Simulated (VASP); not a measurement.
# Ti (P6_3/mmc) in VASP: further runs

Runs on Ti. Level: LDA. Tasks: single point, relaxation of cell and atoms.

All numbers are computed with VASP 6.6.1; they aren't measurements. Logs are shortened: lines on timing, memory, paths and dates and some standing lists are left out, and cuts for length are marked.

## 1. The cell of the first run

It takes space group P6_3/mmc (No. 194, hexagonal). The conventional cell has a = 2.866 Å, b = 2.866 Å, c = 4.528 Å, α = 90.00°, β = 90.00°, γ = 120.00°. Within 3.7 Å of Ti (site symmetry -6m2) lie 12 Ti at 2.80 to 2.87 Å.

## 2. Single point, LDA

The input, INCAR:

```
SYSTEM = Ti
ALGO = Fast
EDIFF = 1E-7
ENCUT = 520
ISIF = 2
ISMEAR = 0
LASPH = .TRUE.
LCHARG = .FALSE.
LREAL = .FALSE.
LWAVE = .FALSE.
NBANDS = 19
NELM = 100
PREC = Accurate
SIGMA = 0.1
```

The input, KPOINTS:

```
k-points
0
G
  15 15 8
  0 0 0
```

The input, POSCAR:

```
Ti
1.0
    2.8657446774      0.0000000000      0.0000000000
   -1.4328723387      2.4818076914      0.0000000000
    0.0000000000      0.0000000000      4.5277280831
Ti
2
Direct
    0.3333333333      0.6666666667      0.2500000000
    0.6666666667      0.3333333333      0.7500000000
```

Potentials or basis: VASP PAW LDA potentials, release 64 (Ti_sv).

Launch:

```sh
cat potpaw_LDA.64/Ti_sv/POTCAR > POTCAR
mpirun -np 1 vasp_std > vasp.out
```

OUTCAR:

```text
SYSTEM = Ti
   EDIFF = 1E-7
   ENCUT = 520
   ISIF = 2
   ISMEAR = 0
   LASPH = .TRUE.
   LREAL = .FALSE.
   NELM = 100
   PREC = Accurate

 ion  position               nearest neighbor table
   1  0.333  0.667  0.250-   2 2.80   2 2.80   2 2.80   2 2.80   2 2.80   2 2.80
   2  0.667  0.333  0.750-   1 2.80   1 2.80   1 2.80   1 2.80   1 2.80   1 2.80

  LATTYP: Found a hexagonal cell.
 ALAT       =     2.8657446774
 C/A-ratio  =     1.5799481785

  Lattice vectors:

 A1 = (   2.8657446774,   0.0000000000,   0.0000000000)
 A2 = (  -1.4328723387,   2.4818076914,   0.0000000000)
 A3 = (   0.0000000000,   0.0000000000,   4.5277280831)

Analysis of symmetry for initial positions (statically):
=====================================================================
 Subroutine PRICEL returns:
 Original cell was already a primitive cell.

 Routine SETGRP: Setting up the symmetry group for a
 hexagonal supercell.

 Subroutine GETGRP returns: Found 24 space group operations
 (whereof 12 operations were pure point group operations)
 out of a pool of 24 trial point group operations.

The static configuration has the point symmetry D_3d.
 The point group associated with its full space group is D_6h.

Analysis of symmetry for dynamics (positions and initial velocities):
=====================================================================
 Subroutine PRICEL returns:
 Original cell was already a primitive cell.

 Routine SETGRP: Setting up the symmetry group for a
 hexagonal supercell.

 Subroutine GETGRP returns: Found 24 space group operations
 (whereof 12 operations were pure point group operations)
 out of a pool of 24 trial point group operations.

The dynamic configuration has the point symmetry D_3d.
 The point group associated with its full space group is D_6h.

 Subroutine INISYM returns: Found 24 space group operations
 (whereof 12 operations are pure point group operations),
 and found     1 'primitive' translations

----------------------------------------------------------------------------------------

                                     Primitive cell

  volume of cell :      32.2022

  direct lattice vectors                    reciprocal lattice vectors
     2.865744677  0.000000000  0.000000000     0.348949440  0.201466053  0.000000000
    -1.432872339  2.481807691  0.000000000     0.000000000  0.402932106  0.000000000
     0.000000000  0.000000000  4.527728083     0.000000000  0.000000000  0.220861320

  length of vectors
     2.865744677  2.865744677  4.527728083     0.402932106  0.402932106  0.220861320

  position of ions in fractional coordinates (direct lattice)
     0.333333333  0.666666667  0.250000000
     0.666666667  0.333333333  0.750000000

  ion indices of the primitive-cell ions
   primitive index   ion index
                 1           1
                 2           2

----------------------------------------------------------------------------------------

 KPOINTS: k-points

Automatic generation of k-mesh.
 Grid dimensions read from file:
 generate k-points for:   15   15    8

 Generating k-lattice:

  Cartesian coordinates                     Fractional coordinates (reciprocal lattice)
     0.023263296  0.013431070  0.000000000     0.066666667 -0.000000000  0.000000000
     0.000000000  0.026862140  0.000000000     0.000000000  0.066666667  0.000000000
     0.000000000  0.000000000  0.027607665     0.000000000  0.000000000  0.125000000

  Length of vectors
     0.026862140  0.026862140  0.027607665

  Shift w.r.t. Gamma in fractional coordinates (k-lattice)
     0.000000000  0.000000000  0.000000000

 Subroutine IBZKPT returns following result:
 ===========================================

 Found    135 irreducible k-points:

 Following reciprocal coordinates:
            Coordinates               Weight
  0.000000  0.000000  0.000000      1.000000
  0.066667  0.000000  0.000000      6.000000
  0.133333 -0.000000  0.000000      6.000000
  0.200000  0.000000  0.000000      6.000000
  0.266667 -0.000000  0.000000      6.000000
  0.333333  0.000000  0.000000      6.000000
[... 16 lines left out ...]
  0.333333  0.200000  0.000000     12.000000
  0.400000  0.200000  0.000000      6.000000
 [... further k-points ...]
   k-points           NKPTS =    135   k-points in BZ     NKDIM =    135   number of bands    NBANDS=     19
   number of dos      NEDOS =    301   number of ions     NIONS =      2
   total plane-waves  NPLWV =  20736
   dimension x,y,z NGX =    24 NGY =   24 NGZ =   36
   dimension x,y,z NGXF=    48 NGYF=   48 NGZF=   72
   ions per type =               2
   NGX,Y,Z   is equivalent  to a cutoff of  13.92, 13.92, 13.22 a.u.
   NGXF,Y,Z  is equivalent  to a cutoff of  27.85, 27.85, 26.44 a.u.
 SYSTEM =  Ti
   PREC   = accura    normal or accurate (medium, high low for compatibility)
   ISTART =      0    job   : 0-new  1-cont  2-samecut
   ICHARG =      2    charge: 1-file 2-atom 10-const
   ISPIN  =      1    spin polarized calculation?
   LNONCOLLINEAR =      F non collinear calculations
   LSORBIT =      F    spin-orbit coupling
   LASPH  =      T    aspherical Exc in radial PAW
   ENCUT  =  520.0 eV  38.22 Ry    6.18 a.u.   5.33  5.33  8.42*2*pi/ulx,y,z
   NELM   =    100;   NELMIN=  2; NELMDL= -5     # of ELM steps
   EDIFF  = 0.1E-06   stopping-criterion for ELM
   LREAL  =      F    real-space projection
   EDIFFG = 0.1E-05   stopping-criterion for IOM
   NSW    =      0    number of steps for IOM
   IBRION =     -1    ionic relax: 0-MD 1-quasi-New 2-CG
   NFREE  =      0    steps in history (QN), initial steepest desc. (CG)
   ISIF   =      2    stress and relaxation
   ISYM   =      2    0-nonsym 1-usesym 2-fastsym
   POTIM  = 0.5000    time-step for ionic-motion
   TEBEG  =    0.0;   TEEND  =   0.0 temperature during run
   PSTRESS=    0.0 pullay stress
   NELECT =      24.0000    total number of electrons
   NUPDOWN=      -1.0000    fix difference up-down
   EMIN   =  10.00;   EMAX   =-10.00  energy-range for DOS
   EFERMI =   0.00;   METHOD = LEGACY
   ISMEAR =     0;   SIGMA  =   0.10  broadening in eV -4-tet -1-fermi 0-gaus
   EFERMI_NEDOS =   21; number of points for ismear=-14 and -15
   IALGO  =     68    algorithm
   IMIX   =      4    mixing-type and parameters
     AMIX     =   0.40;   BMIX     =  1.00
     AMIX_MAG =   1.60;   BMIX_MAG =  1.00
  volume/ion in A,a.u.               =      16.10       108.66
  Fermi-wavevector in a.u.,A,eV,Ry     =   1.484283  2.804887 29.974924  2.203095
  Thomas-Fermi vector in A             =   2.597839
   LORBIT       =      0    0 simple, 1 ext, 2 COOP (PROOUT), +10 PAW based schemes
   GGA     = CA    functional components
   LHFCALC =     F    Hartree Fock is set to
   AEXX    =    0.0000 exact exchange contribution
   IVDW    =     0    specifies the selected vdW correction
   LEPSILON=     F    determine dielectric tensor
   LRPA    =     F    only Hartree local field effects (RPA)
 non-spin polarized calculation
 RMM-DIIS sequential band-by-band and
 Gauss-broadening in eV      SIGMA  =   0.10
  energy-cutoff  :      520.00
  volume of cell :       32.20
 maximum number of plane-waves:       887
 NGX is ok and might be reduce to    24

 number of electron      24.0000002 magnetization

 Free energy of the ion-electron system (eV)
  ---------------------------------------------------
  ext. energy  EPLUGINS =         0.00000000
  ---------------------------------------------------
  free energy    TOTEN  =       -17.10474749 eV

  energy without entropy =      -17.09479348  energy(sigma->0) =      -17.09977049

 E-fermi :   8.9299     XC(G=0): -12.1518

 val. band max:        8.9290673699   @ k =   0.4000   0.2000   0.5000
 cond. band min:       8.9368672973   @ k =   0.2667   0.2000   0.3750
 fundamental gap:      0.0077999274
 Fermi energy:         8.9298591626

 k-point     1 :       0.0000    0.0000    0.0000
  band No.  band energies     occupation
      1     -47.1331      2.00000
      2     -46.9355      2.00000
      3     -24.2136      2.00000
      4     -23.3757      2.00000
      5     -23.3757      2.00000
      6     -23.2779      2.00000
[... 11 lines left out ...]
     18      10.6152      0.00000
     19      12.3370      0.00000

 k-point     2 :       0.0667    0.0000    0.0000
  band No.  band energies     occupation
      1     -47.1269      2.00000
      2     -46.9330      2.00000
      3     -24.2007      2.00000
      4     -23.4022      2.00000
      5     -23.3846      2.00000
      6     -23.2834      2.00000
[... 11 lines left out ...]
     18      10.5367      0.00000
     19      12.3807      0.00000

 k-point     3 :       0.1333   -0.0000    0.0000
  band No.  band energies     occupation
      1     -47.1089      2.00000
      2     -46.9263      2.00000
      3     -24.1632      2.00000
      4     -23.4775      2.00000
      5     -23.4092      2.00000
      6     -23.3485      2.00000
[... 11 lines left out ...]
     18      10.5987      0.00000
     19      12.4830      0.00000

 k-point     4 :       0.2000    0.0000    0.0000
  band No.  band energies     occupation
      1     -47.0817      2.00000
      2     -46.9171      2.00000
      3     -24.1045      2.00000
      4     -23.5893      2.00000
      5     -23.4587      2.00000
      6     -23.4441      2.00000
[... 407 lines left out ...]
     18      12.6091      0.00000
     19      13.2819      0.00000

 k-point    23 :       0.3333    0.2000    0.0000
  band No.  band energies     occupation
      1     -46.9548      2.00000
      2     -46.9018      2.00000
      3     -23.9148      2.00000
      4     -23.7809      2.00000
      5     -23.7793      2.00000
      6     -23.6436      2.00000
[... 11 lines left out ...]
     18      12.6086      0.00000
     19      13.9648      0.00000

 k-point    24 :       0.4000    0.2000    0.0000
  band No.  band energies     occupation
      1     -46.9446      2.00000
      2     -46.9048      2.00000
      3     -23.9345      2.00000
      4     -23.7737      2.00000
      5     -23.7452      2.00000
      6     -23.6730      2.00000
[... 11 lines left out ...]
     18      12.5986      0.00000
     19      14.4389      0.00000

 [... further k-points ...]

------------------------ aborting loop because EDIFF is reached ----------------------------------------

  FORCE on cell =-STRESS in cart. coord.  units (eV):
  Direction    XX          YY          ZZ          XY          YZ          ZX
  --------------------------------------------------------------------------------------
  -------------------------------------------------------------------------------------
  Total       -0.0432480     -0.0432480     -0.0374048     -0.0000000      0.0000000      0.0000000
  in kB       -2.1517418     -2.1517418     -1.8610244     -0.0000000      0.0000000      0.0000000
  external PRESSURE =      -2.0548360 kB  Pullay stress =       0.0000000 kB

 VOLUME and BASIS-vectors are now :
 -----------------------------------------------------------------------------
  energy-cutoff  :      520.00
  volume of cell :       32.20
      direct lattice vectors                 reciprocal lattice vectors
     2.865744677  0.000000000  0.000000000     0.348949440  0.201466053  0.000000000
    -1.432872339  2.481807691  0.000000000     0.000000000  0.402932106  0.000000000
     0.000000000  0.000000000  4.527728083     0.000000000  0.000000000  0.220861320

 POSITION                                       TOTAL-FORCE (eV/Angst)
 -----------------------------------------------------------------------------------
     -0.00000      1.65454      1.13193        -0.000000     -0.000000      0.000000
      1.43287      0.82727      3.39580         0.000000      0.000000      0.000000
 -----------------------------------------------------------------------------------
    total drift:                               -0.000000      0.000000     -0.000000

  FREE ENERGIE OF THE ION-ELECTRON SYSTEM (eV)
  ---------------------------------------------------
  free  energy   TOTEN  =       -17.1047474882 eV

  energy  without entropy=      -17.0947934821  energy(sigma->0) =      -17.09977049
```

It took 5.7 min on 1 thread of Intel Xeon Platinum 8175M at 2.50GHz (Skylake/Cascade Lake), shared host; peak memory 0.19 GiB.

Results:

- Free energy: -17.1047 eV
- Pressure: -0.2 GPa
- Band gap on the k mesh: zero (bands 12 and 13 overlap by 1.08 eV)

Levels at points of the mesh, in eV from the Fermi level:
| k point | band 9 | band 10 | band 11 | band 12 | band 13 | band 14 | band 15 | band 16 |
| --- | --- | --- | --- | --- | --- | --- | --- | --- |
| (0.00, 0.00, 0.00) | -6.30 | -2.88 | 0.77 | 0.77 | 0.92 | 1.12 | 1.33 | 1.33 |
| (0.00, 0.00, 0.50) | -4.34 | -4.34 | 0.08 | 0.08 | 0.66 | 0.66 | 0.66 | 0.66 |

## 3. Single point, LDA

This run uses another cell than the first one, of 16.15 Å³/atom.

The input, INCAR:

```
  ALGO = Fast
  EDIFF = 1E-7
  ENCUT = 520
  GGA = CA
  ISIF = 2
  ISMEAR = -1
  LASPH = T
  LCHARG = F
  LREAL = F
  LWAVE = F
  NBANDS = 19
  NELM = 60
  PREC = Accurate
  SIGMA = 0.15
```

The input, KPOINTS:

```
k-points
0
Gamma
  15 15 8
```

The input, POSCAR:

```
Ti
1.0
    2.8647363023      0.0000000000      0.0000000000
   -1.4323681512      2.4809344130      0.0000000000
    0.0000000000      0.0000000000      4.5458635529
Ti
2
Direct
    0.3333333333      0.6666666667      0.2500000000
    0.6666666667      0.3333333333      0.7500000000
```

Potentials or basis: VASP PAW LDA potentials, release 64 (Ti_sv).

Launch:

```sh
cat potpaw_LDA.64/Ti_sv/POTCAR > POTCAR
mpirun -np 1 vasp_std > vasp.out
```

Run time: 5.4 min. Hardware: 1 thread of Intel Xeon Platinum 8175M at 2.50GHz (Skylake/Cascade Lake), shared host; peak memory 0.18 GiB.

The run converged. Its results:

```
Free energy            : -17.1831 eV
Pressure               : -0.3 GPa
Band gap on the k mesh : zero (bands 12 and 13 overlap by 1.04 eV)
```

Levels at points of the mesh, in eV from the Fermi level:
```csv
k point,band 10,band 11,band 12,band 13,band 14,band 15
"(0.00, 0.00, 0.00)",-2.81,0.83,0.83,0.97,1.14,1.38
"(0.00, 0.00, 0.50)",-4.29,0.14,0.14,0.73,0.73,0.73
```

## 4. Relaxation of cell and atoms, LDA

The input, INCAR:

```
PREC     = Accurate       # precision mode
ENCUT    = 600            # plane-wave cutoff, eV
EDIFF    = 1E-6           # SCF threshold, eV
ISMEAR   = 0              # smearing method
SIGMA    = 0.1            # smearing width, eV
LREAL    = False          # projectors in reciprocal space
LASPH    = True           # aspherical terms in the spheres
NELM     = 100            # most SCF steps
ALGO     = Normal         # electronic algorithm
ISIF     = 3              # what is computed and relaxed
LWAVE    = False          # write WAVECAR
LCHARG   = False          # write CHGCAR
IBRION   = 2              # ionic algorithm
NSW      = 100            # ionic steps
EDIFFG   = -0.002         # ionic threshold
```

The input, KPOINTS:

```
regular mesh
0
Gamma
  15 15 8
```

The input, POSCAR:

```
Ti
1.0
    2.8670386270      0.0000000000      0.0000000000
   -1.4335193135      2.4829282846      0.0000000000
    0.0000000000      0.0000000000      4.5198682143
Ti
2
Direct
    0.3333333333      0.6666666667      0.2500000000
    0.6666666667      0.3333333333      0.7500000000
```

Launch:

```sh
cat potpaw_LDA.64/Ti_sv/POTCAR > POTCAR
mpirun -np 1 vasp_std > vasp.out
```

Run time: 5.6 min. Hardware: 1 thread of Intel Xeon Platinum 8175M at 2.50GHz (Skylake/Cascade Lake), shared host; peak memory 0.2 GiB.

The run converged. Its results:

- Free energy: -17.1039 eV
- Relaxed volume: 16.08 Å³/atom
- Relaxed cell: a = 2.864 Å, b = 2.864 Å, c = 4.527 Å, α = 90.00°, β = 90.00°, γ = 120.00°
- Space group after relaxing (to 0.1 Å): P6_3/mmc (No. 194)
- Energy gained by relaxing: 0.0 meV/atom
- Ionic steps: 17
- Pressure after relaxing: 0.0 GPa
- Band gap on the k mesh: zero (bands 12 and 13 overlap by 1.08 eV)

Final structure:
```
Ti
1.0
     2.86416    0.00000    0.00000
    -1.43208    2.48043    0.00000
     0.00000    0.00000    4.52693
Ti
2
Cartesian
  0.0000 1.6536 1.1317
  1.4321 0.8268 3.3952
```

Levels at points of the mesh, in eV from the Fermi level:
```tsv
k point	band 9	band 10	band 11	band 12	band 13	band 14	band 15	band 16
(0.00, 0.00, 0.00)	-6.31	-2.89	0.77	0.77	0.92	1.12	1.33	1.33
(0.00, 0.00, 0.50)	-4.34	-4.34	0.08	0.08	0.66	0.66	0.66	0.66
```

## 5. Summary

```csv
task,cell,cutoff (eV),smearing,gap on the mesh (eV),pressure (GPa)
single point,"a = 2.866, b = 2.866, c = 4.528 Å, angles 90.0, 90.0, 120.0°, 2 atoms",520,gaussian 0.1 eV,none,-0.2
single point,"a = 2.865, b = 2.865, c = 4.546 Å, angles 90.0, 90.0, 120.0°, 2 atoms",520,fermi-dirac 0.15 eV,none,-0.3
relaxation of cell and atoms,"relaxed from a = 2.867, b = 2.867, c = 4.520 Å, angles 90.0, 90.0, 120.0°, 2 atoms",600,gaussian 0.1 eV,none,0.0
```

Alike in all rows: level LDA; potentials or basis VASP PAW LDA potentials, release 64 (Ti_sv); no spin polarisation; k mesh 15 × 15 × 8.

Total energies depend on the potentials used, so only differences within one code and one set of settings carry meaning.

The gap in the log of VASP goes by the Fermi energy; the results here count the filled bands.